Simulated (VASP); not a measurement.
Runs of VASP 6.6.1 on GaAs. The structure is that of space group F-43m (No. 216), or close to it. The cells are those of the table. 

```csv
level,cell,k mesh,smearing,gap on the mesh (eV),pressure (GPa),largest force (eV/Å)
PBE,"a = 3.886 Å, angles 60.0°, 2 atoms",8 × 8 × 8,fermi-dirac 0.02 eV,(b),11.3,-
PBE,"a = 4.007, b = 4.017, c = 4.017 Å, angles 59.8, 60.1, 60.1°, 2 atoms",4 × 4 × 4,gaussian 0.01 eV,0.41,2.8,-
r2SCAN,"a = 4.004 Å, angles 59.0°, 2 atoms",8 × 8 × 8,gaussian 0.01 eV,1.05,1.9,-
PBE,"a = 4.007, b = 4.017, c = 4.017 Å, angles 59.8, 60.1, 60.1°, 2 atoms",8 × 8 × 8,fermi-dirac 0.02 eV,0.42,2.6,-
PBE,"a = 4.007 Å, angles 60.0°, 2 atoms",8 × 8 × 8,fermi-dirac 0.02 eV,0.47,3.0,-
r2SCAN,"a = 4.007 Å, angles 60.0°, 2 atoms",8 × 8 × 8,gaussian 0.01 eV,0.94,0.1,-
PBE,"a = 4.007, b = 4.007, c = 3.946 Å, angles 60.5, 60.5, 61.0°, 2 atoms",4 × 4 × 4,gaussian 0.01 eV,0.33,3.3,0.01
PBE,"a = 4.007 Å, angles 60.0°, 2 atoms",4 × 4 × 4,gaussian 0.01 eV,(a),3.2,-
r2SCAN,"a = 3.886 Å, angles 60.0°, 2 atoms",8 × 8 × 8,gaussian 0.01 eV,1.59,8.3,-
r2SCAN,"a = 4.007, b = 4.017, c = 4.017 Å, angles 59.8, 60.1, 60.1°, 2 atoms",8 × 8 × 8,gaussian 0.01 eV,0.89,(c),-
PBE,"a = 4.007, b = 4.007, c = 3.946 Å, angles 60.5, 60.5, 61.0°, 2 atoms",8 × 8 × 8,fermi-dirac 0.02 eV,0.34,3.0,0.02
r2SCAN,"a = 4.007, b = 4.007, c = 3.946 Å, angles 60.5, 60.5, 61.0°, 2 atoms",8 × 8 × 8,gaussian 0.01 eV,0.80,0.1,-
```

Alike in all rows: task single point; potentials or basis VASP PAW PBE potentials, release 64 (Ga_d, As); no spin polarisation; cutoff (eV) 520.

Task: Fill in the values left out.

Result: (a) 0.46; (b) 1.18; (c) -0.2.

Caveats: some runs use coarse meshes; the PAW data sets were made with another functional, which shifts forces and pressure a little (some runs).

A k mesh can miss the band edges, and the runs leave out spin-orbit coupling on As, Ga.

Wall-clock times with 2 atoms in the input: PBE single point (7 runs), 6.5 to 34 s each; r2SCAN single point (5 runs), 45 s to 6.9 min each. They ran on one MPI rank of AMD EPYC 7R43 (Zen 3) or Intel Xeon 6975P-C (Granite Rapids). Launch command: `mpirun -np 1 vasp_std > vasp.out`. Each time covers all that its run computed. The hosts were shared with other jobs.
